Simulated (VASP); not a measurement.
# CaF2 (Fm-3m) in VASP: notebook, part 2 of 2

VASP 6.6.1.

## Step 3: G0W0 quasiparticle levels, PBE

Contents of POSCAR:

```
CaF2
1.0
    0.0000000000      2.7195928861      2.7195928861
    2.7195928861      0.0000000000      2.7195928861
    2.7195928861      2.7195928861      0.0000000000
Ca F
1 2
Direct
    0.0000000000      0.0000000000      0.0000000000
    0.2500000000      0.2500000000      0.2500000000
    0.7500000000      0.7500000000      0.7500000000
```

Contents of INCAR.step1:

```
SYSTEM = CaF2
ALGO = Normal
EDIFF = 1E-8
ENCUT = 500
GGA = PE
ISMEAR = 0
LASPH = .True.
LCHARG = .False.
LREAL = .False.
LWAVE = .True.
NELM = 100
PREC = Accurate
SIGMA = 0.01
```

Contents of INCAR.step2:

```
SYSTEM = CaF2
ALGO = Exact
EDIFF = 1E-8
ENCUT = 500
GGA = PE
ISMEAR = 0
ISTART = 1
LASPH = .True.
LCHARG = .False.
LOPTICS = .True.
LREAL = .False.
LWAVE = .True.
NBANDS = 65
NELM = 1
PREC = Accurate
SIGMA = 0.01
```

Contents of INCAR.step3:

```
SYSTEM = CaF2
ALGO = EVGW0
EDIFF = 1E-8
ENCUT = 500
ENCUTGW = 150.0
GGA = PE
ISMEAR = 0
ISTART = 1
LASPH = .True.
LCHARG = .False.
LREAL = .False.
LWAVE = .False.
NBANDS = 65
NBANDSGW = 20
NELMGW = 1
NOMEGA = 48
PREC = Accurate
PRECFOCK = Fast
SIGMA = 0.01
```

Contents of KPOINTS:

```
k-points
0
Gamma
  8 8 8
  0 0 0
```

Potentials or basis: VASP PAW PBE potentials, release 64 (Ca_sv_GW, F_GW).

Launch:

```sh
cat potpaw_PBE.64/Ca_sv_GW/POTCAR potpaw_PBE.64/F_GW/POTCAR > POTCAR
cp INCAR.step1 INCAR
mpirun -np 1 vasp_std > vasp.out
cp INCAR.step2 INCAR
mpirun -np 1 vasp_std > vasp.out
cp INCAR.step3 INCAR
mpirun -np 1 vasp_std > vasp.out
```

OUTCAR:

```text
SYSTEM = CaF2
   EDIFF = 1E-8
   ENCUT = 500
   ENCUTGW = 150.0
   GGA = PE
   ISMEAR = 0
   ISTART = 1
   LASPH = .True.
   LREAL = .False.
   NELMGW = 1
   PREC = Accurate
   PRECFOCK = Fast

 ion  position               nearest neighbor table
   1  0.000  0.000  0.000-   2 2.36   3 2.36   3 2.36   3 2.36   3 2.36   2 2.36   2 2.36   2 2.36

   2  0.250  0.250  0.250-   1 2.36   1 2.36   1 2.36   1 2.36
   3  0.750  0.750  0.750-   1 2.36   1 2.36   1 2.36   1 2.36

  LATTYP: Found a face centered cubic cell.
 ALAT       =     5.4391857722

  Lattice vectors:

 A1 = (   0.0000000000,   2.7195928861,   2.7195928861)
 A2 = (   2.7195928861,   0.0000000000,   2.7195928861)
 A3 = (   2.7195928861,   2.7195928861,   0.0000000000)

Analysis of symmetry for initial positions (statically):
=====================================================================
 Subroutine PRICEL returns:
 Original cell was already a primitive cell.

 Routine SETGRP: Setting up the symmetry group for a
 face centered cubic supercell.

 Subroutine GETGRP returns: Found 48 space group operations
 (whereof 48 operations were pure point group operations)
 out of a pool of 48 trial point group operations.

The static configuration has the point symmetry O_h .

Analysis of symmetry for dynamics (positions and initial velocities):
=====================================================================
 Subroutine PRICEL returns:
 Original cell was already a primitive cell.

 Routine SETGRP: Setting up the symmetry group for a
 face centered cubic supercell.

 Subroutine GETGRP returns: Found 48 space group operations
 (whereof 48 operations were pure point group operations)
 out of a pool of 48 trial point group operations.

The dynamic configuration has the point symmetry O_h .

 Subroutine INISYM returns: Found 48 space group operations
 (whereof 48 operations are pure point group operations),
 and found     1 'primitive' translations

----------------------------------------------------------------------------------------

                                     Primitive cell

  volume of cell :      40.2292

  direct lattice vectors                    reciprocal lattice vectors
     0.000000000  2.719592886  2.719592886    -0.183851047  0.183851047  0.183851047
     2.719592886  0.000000000  2.719592886     0.183851047 -0.183851047  0.183851047
     2.719592886  2.719592886  0.000000000     0.183851047  0.183851047 -0.183851047

  length of vectors
     3.846085144  3.846085144  3.846085144     0.318439355  0.318439355  0.318439355

  position of ions in fractional coordinates (direct lattice)
     0.000000000  0.000000000  0.000000000
     0.250000000  0.250000000  0.250000000
     0.750000000  0.750000000  0.750000000

  ion indices of the primitive-cell ions
   primitive index   ion index
                 1           1
                 2           2
                 3           3

----------------------------------------------------------------------------------------

 KPOINTS: k-points

Automatic generation of k-mesh.
 Grid dimensions read from file:
 generate k-points for:    8    8    8

 Generating k-lattice:

  Cartesian coordinates                     Fractional coordinates (reciprocal lattice)
    -0.022981381  0.022981381  0.022981381     0.125000000  0.000000000  0.000000000
     0.022981381 -0.022981381  0.022981381     0.000000000  0.125000000  0.000000000
     0.022981381  0.022981381 -0.022981381     0.000000000  0.000000000  0.125000000

  Length of vectors
     0.039804919  0.039804919  0.039804919

  Shift w.r.t. Gamma in fractional coordinates (k-lattice)
     0.000000000  0.000000000  0.000000000

 Subroutine IBZKPT returns following result:
 ===========================================

 Found     29 irreducible k-points:

 Following reciprocal coordinates:
            Coordinates               Weight
  0.000000  0.000000  0.000000      1.000000
  0.125000  0.000000  0.000000      8.000000
  0.250000  0.000000  0.000000      8.000000
  0.375000  0.000000  0.000000      8.000000
  0.500000  0.000000  0.000000      4.000000
  0.125000  0.125000  0.000000      6.000000
[... 16 lines left out ...]
  0.500000  0.250000  0.125000     48.000000
 -0.375000  0.250000  0.125000     24.000000
 [... further k-points ...]
   k-points           NKPTS =     29   k-points in BZ     NKDIM =    512   number of bands    NBANDS=     65
   number of dos      NEDOS =    301   number of ions     NIONS =      3
   total plane-waves  NPLWV =  21952
   dimension x,y,z NGX =    28 NGY =   28 NGZ =   28
   dimension x,y,z NGXF=    56 NGYF=   56 NGZF=   56
   ions per type =               1   2
   NGX,Y,Z   is equivalent  to a cutoff of  12.10, 12.10, 12.10 a.u.
   NGXF,Y,Z  is equivalent  to a cutoff of  24.21, 24.21, 24.21 a.u.
 SYSTEM =  CaF2
   PREC   = accura    normal or accurate (medium, high low for compatibility)
   ISTART =      1    job   : 0-new  1-cont  2-samecut
   ICHARG =      0    charge: 1-file 2-atom 10-const
   ISPIN  =      1    spin polarized calculation?
   LNONCOLLINEAR =      F non collinear calculations
   LSORBIT =      F    spin-orbit coupling
   LASPH  =      T    aspherical Exc in radial PAW
   ENCUT  =  500.0 eV  36.75 Ry    6.06 a.u.   7.01  7.01  7.01*2*pi/ulx,y,z
   NELM   =     60;   NELMIN=  2; NELMDL=  0     # of ELM steps
   EDIFF  = 0.1E-07   stopping-criterion for ELM
   LREAL  =      F    real-space projection
   EDIFFG = 0.1E-06   stopping-criterion for IOM
   NSW    =      0    number of steps for IOM
   IBRION =     -1    ionic relax: 0-MD 1-quasi-New 2-CG
   NFREE  =      0    steps in history (QN), initial steepest desc. (CG)
   ISIF   =      0    stress and relaxation
   ISYM   =      3    0-nonsym 1-usesym 2-fastsym
   POTIM  = 0.5000    time-step for ionic-motion
   TEBEG  =    0.0;   TEEND  =   0.0 temperature during run
   PSTRESS=    0.0 pullay stress
   NELECT =      24.0000    total number of electrons
   NUPDOWN=      -1.0000    fix difference up-down
   EMIN   =  10.00;   EMAX   =-10.00  energy-range for DOS
   EFERMI =   0.00;   METHOD = LEGACY
   ISMEAR =     0;   SIGMA  =   0.01  broadening in eV -4-tet -1-fermi 0-gaus
   EFERMI_NEDOS =   21; number of points for ismear=-14 and -15
   IALGO  =     38    algorithm
   IMIX   =      4    mixing-type and parameters
     AMIX     =   0.40;   BMIX     =  1.00
     AMIX_MAG =   1.60;   BMIX_MAG =  1.00
  volume/ion in A,a.u.               =      13.41        90.49
  Fermi-wavevector in a.u.,A,eV,Ry     =   1.378155  2.604335 25.841692  1.899311
  Thomas-Fermi vector in A             =   2.503242
   LORBIT       =      0    0 simple, 1 ext, 2 COOP (PROOUT), +10 PAW based schemes
   GGA     = PE    functional components
   LHFCALC =     T    Hartree Fock is set to
   PRECFOCK=fast      Normal, Fast or Accurate (Low or Medium for compatibility)
   ENCUT4O =  -1.0   cutoff for four orbital integrals eV
   NKREDX  =     1    reduce k-point grid by
   NKREDY  =     1    reduce k-point grid by
   NKREDZ  =     1    reduce k-point grid by
   AEXX    =    1.0000 exact exchange contribution
   HFSCREEN=    0.0000 screening length (either q_TF or 0.3 A-1)
   HFSCREENC=   0.0000 screening length for correlation (either q_TF or 0.3 A-1)
   ENCUTFOCK=  -1.0 apply spherical cutoff to Coloumb kernel
   IVDW    =     0    specifies the selected vdW correction
   LEPSILON=     F    determine dielectric tensor
   LRPA    =     F    only Hartree local field effects (RPA)
   LRPAFORCE           =     F    calculate RPA forces
   ENCUTGW             = 150.0    cutoff for response function in eV
   ENCUTGWSOFT         = 120.0    soft cutoff for Coulomb kernel in GW response function in eV
   ENCUTLF             =  -1.0    cutoff for local field effects
   NELMGW              =     1    number of iterations in solving QP/BSE equation
   NELMHF              =     1    number of iterations in the inner HF iteration
   NKREDLFX            =     1    NKREDLFY  =   1   NKREDLFZ  =   1
 non-spin polarized calculation
 Gauss-broadening in eV      SIGMA  =   0.01
  energy-cutoff  :      500.00
  volume of cell :       40.23
 maximum number of plane-waves:      1036
  NGX = 16; NGY = 16; NGZ = 16
   NGX = 13   NGY = 13   NGZ = 13
 maximum number of plane-waves:       176

 QP shifts <psi_nk| G(iteration)W_0 |psi_nk>: iteration 1
 for sc-GW calculations column KS-energies equals QP-energies in previous step
 and V_xc(KS)=  KS-energies - (<T + V_ion + V_H > + <T+V_H+V_ion>^1  + <V_x>^1)

 k-point   1 :       0.0000    0.0000    0.0000
  band No.  KS-energies  QP-energies   sigma(KS)   V_xc(KS)     V^pw_x(r,r')   Z            occupation Imag(sigma)

      1     -34.8831     -37.0701     -23.9525     -20.6896     -34.4643       0.6703       2.0000       0.9721
      2     -18.8684     -22.5269     -27.7030     -22.5997     -36.7301       0.7169       2.0000       0.9196
      3     -18.0783     -21.7799     -28.6513     -23.5314     -37.5962       0.7230       2.0000       0.8650
      4     -15.8218     -19.0172     -23.9141     -19.9928     -27.9740       0.8149       2.0000       0.2249
      5     -15.8218     -19.0172     -23.9141     -19.9928     -27.9740       0.8149       2.0000       0.2249
      6     -15.8218     -19.0172     -23.9141     -19.9928     -27.9740       0.8149       2.0000       0.2249
[... 12 lines left out ...]
     19      18.1226      19.4568      -6.5108      -8.0566      -2.9463       0.8631       0.0000      -0.1812
     20      18.1226      19.4568      -6.5108      -8.0566      -2.9463       0.8631       0.0000      -0.1812
[... 532 lines left out ...]
      1     -34.8418     -37.0326     -23.9794     -20.7345     -34.4881       0.6752       2.0000       0.9424
      2     -18.9331     -22.5277     -27.1047     -22.1223     -35.6552       0.7215       2.0000       0.8400
      3     -18.7003     -22.3287     -27.6369     -22.5893     -36.4034       0.7188       2.0000       0.8663
      4     -15.8924     -19.0916     -23.8458     -19.9022     -27.9398       0.8112       2.0000       0.2483
      5     -15.6634     -18.9065     -24.3901     -20.4030     -28.7050       0.8134       2.0000       0.2749
      6     -15.4052     -18.6846     -24.9472     -20.9114     -29.4929       0.8126       2.0000       0.3129
[... 12 lines left out ...]
     19      15.4687      17.7660     -10.5558     -13.2848      -7.0111       0.8418       0.0000      -0.1506
     20      19.0641      21.2985      -9.1596     -11.8478      -5.2529       0.8312       0.0000      -0.2708

 [... further k-points ...]
```

Run time: 33 min. Hardware: 1 thread of Intel Xeon Platinum 8375C at 2.90GHz (Ice Lake), shared host; peak memory 1.1 GiB.

Results:

| Property | Result |
| --- | --- |
| Quasiparticle gap | 10.39 eV |
| Least direct quasiparticle gap | 10.71 eV |
| Band gap of the starting levels on the mesh | 7.38 eV |
| Least direct gap of the starting levels on the mesh | 7.63 eV |

Caveat: bands, screening cutoff and mesh are small and nothing is extrapolated, so the quasiparticle values aren't converged.

## Step 4: G0W0 quasiparticle levels, PBEsol

POSCAR is that of step 3.

Contents of INCAR.step1:

```
ALGO = Normal
EDIFF = 1E-8
ENCUT = 500
GGA = PS
ISMEAR = 0
LASPH = T
LCHARG = F
LREAL = F
LWAVE = T
NELM = 100
PREC = Accurate
SIGMA = 0.01
```

Contents of INCAR.step2:

```
ALGO = Exact
EDIFF = 1E-8
ENCUT = 500
GGA = PS
ISMEAR = 0
ISTART = 1
LASPH = T
LCHARG = F
LOPTICS = T
LREAL = F
LWAVE = T
NBANDS = 42
NELM = 1
PREC = Accurate
SIGMA = 0.01
```

Contents of INCAR.step3:

```
ALGO = EVGW0
EDIFF = 1E-8
ENCUT = 500
ENCUTGW = 200.0
GGA = PS
ISMEAR = 0
ISTART = 1
LASPH = T
LCHARG = F
LREAL = F
LWAVE = F
NBANDS = 42
NBANDSGW = 20
NELMGW = 1
NOMEGA = 48
PREC = Accurate
PRECFOCK = Fast
SIGMA = 0.01
```

Contents of KPOINTS:

```
k-points
0
Gamma
  6 6 6
```

Potentials or basis: VASP PAW PBE potentials, release 64 (Ca_sv_GW, F_GW).

Launch:

```sh
cat potpaw_PBE.64/Ca_sv_GW/POTCAR potpaw_PBE.64/F_GW/POTCAR > POTCAR
cp INCAR.step1 INCAR
mpirun -np 1 vasp_std > vasp.out
cp INCAR.step2 INCAR
mpirun -np 1 vasp_std > vasp.out
cp INCAR.step3 INCAR
mpirun -np 1 vasp_std > vasp.out
```

OUTCAR:

```text
EDIFF = 1E-8
   ENCUT = 500
   ENCUTGW = 200.0
   GGA = PS
   ISMEAR = 0
   ISTART = 1
   LASPH = T
   LREAL = F
   NELMGW = 1
   PREC = Accurate
   PRECFOCK = Fast

 ion  position               nearest neighbor table
   1  0.000  0.000  0.000-   2 2.36   3 2.36   3 2.36   3 2.36   3 2.36   2 2.36   2 2.36   2 2.36

   2  0.250  0.250  0.250-   1 2.36   1 2.36   1 2.36   1 2.36
   3  0.750  0.750  0.750-   1 2.36   1 2.36   1 2.36   1 2.36

  LATTYP: Found a face centered cubic cell.
 ALAT       =     5.4391857722

  Lattice vectors:

 A1 = (   0.0000000000,   2.7195928861,   2.7195928861)
 A2 = (   2.7195928861,   0.0000000000,   2.7195928861)
 A3 = (   2.7195928861,   2.7195928861,   0.0000000000)

Analysis of symmetry for initial positions (statically):
=====================================================================
 Subroutine PRICEL returns:
 Original cell was already a primitive cell.

 Routine SETGRP: Setting up the symmetry group for a
 face centered cubic supercell.

 Subroutine GETGRP returns: Found 48 space group operations
[... 129 lines left out ...]
     AMIX     =   0.40;   BMIX     =  1.00
     AMIX_MAG =   1.60;   BMIX_MAG =  1.00
  volume/ion in A,a.u.               =      13.41        90.49
  Fermi-wavevector in a.u.,A,eV,Ry     =   1.378155  2.604335 25.841692  1.899311
  Thomas-Fermi vector in A             =   2.503242
   LORBIT       =      0    0 simple, 1 ext, 2 COOP (PROOUT), +10 PAW based schemes
   GGA     = PS    functional components
   LHFCALC =     T    Hartree Fock is set to
   PRECFOCK=fast      Normal, Fast or Accurate (Low or Medium for compatibility)
   ENCUT4O =  -1.0   cutoff for four orbital integrals eV
   NKREDX  =     1    reduce k-point grid by
   NKREDY  =     1    reduce k-point grid by
   NKREDZ  =     1    reduce k-point grid by
   AEXX    =    1.0000 exact exchange contribution
   HFSCREEN=    0.0000 screening length (either q_TF or 0.3 A-1)
   HFSCREENC=   0.0000 screening length for correlation (either q_TF or 0.3 A-1)
   ENCUTFOCK=  -1.0 apply spherical cutoff to Coloumb kernel
   IVDW    =     0    specifies the selected vdW correction
   LEPSILON=     F    determine dielectric tensor
   LRPA    =     F    only Hartree local field effects (RPA)
   LRPAFORCE           =     F    calculate RPA forces
   ENCUTGW             = 200.0    cutoff for response function in eV
   ENCUTGWSOFT         = 160.0    soft cutoff for Coulomb kernel in GW response function in eV
   ENCUTLF             =  -1.0    cutoff for local field effects
   NELMGW              =     1    number of iterations in solving QP/BSE equation
   NELMHF              =     1    number of iterations in the inner HF iteration
   NKREDLFX            =     1    NKREDLFY  =   1   NKREDLFZ  =   1
 non-spin polarized calculation
 Gauss-broadening in eV      SIGMA  =   0.01
  energy-cutoff  :      500.00
  volume of cell :       40.23
 maximum number of plane-waves:      1034
  NGX = 16; NGY = 16; NGZ = 16
   NGX = 13   NGY = 13   NGZ = 13
 maximum number of plane-waves:       269

 QP shifts <psi_nk| G(iteration)W_0 |psi_nk>: iteration 1
 for sc-GW calculations column KS-energies equals QP-energies in previous step
 and V_xc(KS)=  KS-energies - (<T + V_ion + V_H > + <T+V_H+V_ion>^1  + <V_x>^1)

 k-point   1 :       0.0000    0.0000    0.0000
  band No.  KS-energies  QP-energies   sigma(KS)   V_xc(KS)     V^pw_x(r,r')   Z            occupation Imag(sigma)

      1     -34.7823     -36.8583     -23.6509     -20.4892     -34.4075       0.6566       2.0000       1.0216
      2     -18.8706     -22.5918     -27.5925     -22.3076     -36.6090       0.7041       2.0000       1.0734
      3     -18.0619     -21.8388     -28.5497     -23.2253     -37.4946       0.7093       2.0000       1.0229
      4     -15.8037     -18.9561     -23.7657     -19.8791     -27.9174       0.8111       2.0000       0.2436
      5     -15.8037     -18.9561     -23.7657     -19.8791     -27.9174       0.8111       2.0000       0.2436
      6     -15.8037     -18.9561     -23.7657     -19.8791     -27.9174       0.8111       2.0000       0.2436
[... 359 lines left out ...]
      6     -15.2674     -18.5464     -24.9520     -20.9006     -29.5774       0.8094       2.0000       0.3503
[... 12 lines left out ...]
     19      15.5381      18.0307      -9.2418     -12.1977      -5.9148       0.8433       0.0000      -0.1425
     20      16.7815      19.3487     -10.3331     -13.4295      -6.9681       0.8291       0.0000      -0.1778
```

OUTCAR.step1:

```text
EDIFF = 1E-8
   ENCUT = 500
   GGA = PS
   ISMEAR = 0
[... 519 lines left out ...]
      0.00000      0.00000      0.00000         0.000000     -0.000000      0.000000
      1.35980      1.35980      1.35980        -0.000000     -0.000000      0.000000
      4.07939      4.07939      4.07939         0.000000      0.000000     -0.000000
 -----------------------------------------------------------------------------------
    total drift:                                0.000000      0.000000      0.000000

  FREE ENERGIE OF THE ION-ELECTRON SYSTEM (eV)
  ---------------------------------------------------
  free  energy   TOTEN  =       -22.8542359243 eV

  energy  without entropy=      -22.8542359243  energy(sigma->0) =      -22.85423592
```

OUTCAR.step2:

```text
EDIFF = 1E-8
   ENCUT = 500
   GGA = PS
   ISMEAR = 0
[... 981 lines left out ...]
  --------------------------------------------------------------------------------------------------------------
     0.00000     2.36234     2.36234     2.36234    -0.00000    -0.00000     0.00000
     0.99048     2.37027     2.37027     2.37027    -0.00000    -0.00000     0.00000
     1.98096     2.39513     2.39513     2.39513    -0.00000    -0.00000     0.00000
     2.97143     2.43964     2.43964     2.43964    -0.00000    -0.00000     0.00000
     3.96191     2.50955     2.50955     2.50955    -0.00000    -0.00000    -0.00000
     4.95239     2.61625     2.61625     2.61625    -0.00000    -0.00000    -0.00000
[... 92 lines left out ...]
    97.06686     0.94297     0.94297     0.94297     0.00000     0.00000    -0.00000
    98.05734     0.94424     0.94424     0.94424     0.00000     0.00000    -0.00000
```

Run time: 4.4 min. Hardware: 1 thread of Intel Xeon 6975P-C (Granite Rapids), shared host; peak memory 0.5 GiB.

What came out:

```yaml
Quasiparticle_gap: 10.45 eV
Least_direct_quasiparticle_gap: 10.77 eV
Band_gap_of_the_starting_levels_on_the_mesh: 7.19 eV
Least_direct_gap_of_the_starting_levels_on_the_mesh: 7.44 eV
```

Caveat: bands, screening cutoff and mesh are small and nothing is extrapolated, so the quasiparticle values aren't converged.
